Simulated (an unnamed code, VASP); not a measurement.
**SiNi in VASP and in the unnamed code**

File INCAR:

```
PREC     = Accurate       # precision mode
ENCUT    = 520            # plane-wave cutoff, eV
EDIFF    = 1E-6           # SCF threshold, eV
ISMEAR   = -1             # smearing method
SIGMA    = 0.05           # smearing width, eV
LREAL    = F              # projectors in reciprocal space
LASPH    = T              # aspherical terms in the spheres
NELM     = 150            # most SCF steps
ALGO     = Normal         # electronic algorithm
ISIF     = 2              # what is computed and relaxed
LWAVE    = F              # write WAVECAR
LCHARG   = T              # write CHGCAR
ISPIN    = 2              # spin polarisation
MAGMOM   = 2 2 2 2 0 0 0 0 # initial moments
LORBIT   = 11             # projections on sites
NUPDOWN  = 8.0            # fixed moment
LMAXMIX  = 4              # l up to which the mixer works
GGA      = PS             # functional
LELF     = T              # ELF
LVHAR    = T            
NBANDS   = 42             # bands
```

KPOINTS

```
regular mesh
0
Gamma
  5 7 4
```

File POSCAR:

```
SiNi
1.0
    5.1731000000      0.0000000000      0.0000000000
    0.0000000000      3.3381000000      0.0000000000
    0.0000000000      0.0000000000      5.6049000000
Ni Si
4 4
Direct
    0.9922100000      0.7500000000      0.8124800000
    0.5077900000      0.2500000000      0.3124800000
    0.4922100000      0.7500000000      0.6875200000
    0.0077900000      0.2500000000      0.1875200000
    0.6787200000      0.2500000000      0.9175000000
    0.8212800000      0.7500000000      0.4175000000
    0.1787200000      0.2500000000      0.5825000000
    0.3212800000      0.7500000000      0.0825000000
```

Contents of input.yaml:

```yaml
crystal:
  lattice:
    - [5.1731, 0.0, 0.0]
    - [0.0, 3.3381, 0.0]
    - [0.0, 0.0, 5.6049]
  atoms:
    - { symbol: Ni, position: [0.99221, 0.75, 0.81248], spin: 2.0 }
    - { symbol: Ni, position: [0.50779, 0.25, 0.31248], spin: 2.0 }
    - { symbol: Ni, position: [0.49221, 0.75, 0.68752], spin: 2.0 }
    - { symbol: Ni, position: [0.00779, 0.25, 0.18752], spin: 2.0 }
    - { symbol: Si, position: [0.67872, 0.25, 0.9175] }
    - { symbol: Si, position: [0.82128, 0.75, 0.4175] }
    - { symbol: Si, position: [0.17872, 0.25, 0.5825] }
    - { symbol: Si, position: [0.32128, 0.75, 0.0825] }
hamiltonian:
  xc: pbesol
  pseudopotentials: { kind: paw }
magnetization:
  spin_polarized: true
  initial_magnetization: 8.0
  spin_locking: { lock_magnetization: hard }
kpoints:
  mp_grid: { grid: [5, 7, 4] }
scf:
  occupations: { method: fermi_dirac, width: 0.05 }
  lower_state_search: "off"
output:
  forces: true
  stress: true
  eigenvalues: true
```

Alike in both runs: task single point; functional PBEsol; k mesh 5 × 7 × 4; occupations fermi-dirac, width 0.05 eV; collinear spin; fixed moment 8 μB.

|  | VASP | unnamed code |
| --- | --- | --- |
| version | VASP 6.6.1 | unnamed code |
| potentials or method | VASP PAW PBE potentials, release 64 (Ni, Si) | unnamed-code PAW |
| plane-wave cutoff (eV) | 520 | 420 |
| valence electrons in the cell | 56 | 88 |

VASP gave:

```
pressure (GPa)                                                : 16.9
traceless stress, the component that is largest in VASP (GPa) : 1.23
rms of the force components (eV/Å)                            : 0.277
net moment per atom (μB)                                      : 1.00
size of the moment on the site where the two differ most (μB) : 1.25
```

Problem. Which values does the unnamed code return?

Solution. Pressure (GPa): 16.8; traceless stress, the component that is largest in VASP (GPa): 1.21; rms of the force components (eV/Å): 0.276; net moment per atom (μB): 1.00; size of the moment on the site where the two differ most (μB): 1.16.

VASP's potentials were made for PBE, not for PBEsol. Site moments also hang on the region over which each program counts them. Atom by atom the forces differ by 0.004 eV/Å (rms over components). VASP's potentials hold 56 valence electrons a cell and the unnamed code's 88, so a difference there can come from the potentials and not from the codes.

How long it took:

|  | VASP | unnamed code |
| --- | --- | --- |
| wall time | not given | 9 s |
| run on | 1 core | 4 threads |
| processor | virtual AMD Turin | Arm Neoverse V2 |
| launch command | `mpirun -np 1 vasp_std > vasp.out` | `dft run input.yaml --threads 4 --pin off --max-ram 11264MiB --backend cpu --events-out ev --progress --plain --runs-dir out` |

Each run was timed once on a shared host, so it is rough. A time includes anything else that the run computed. The unnamed code was a development build. These times show the scale of the cost.
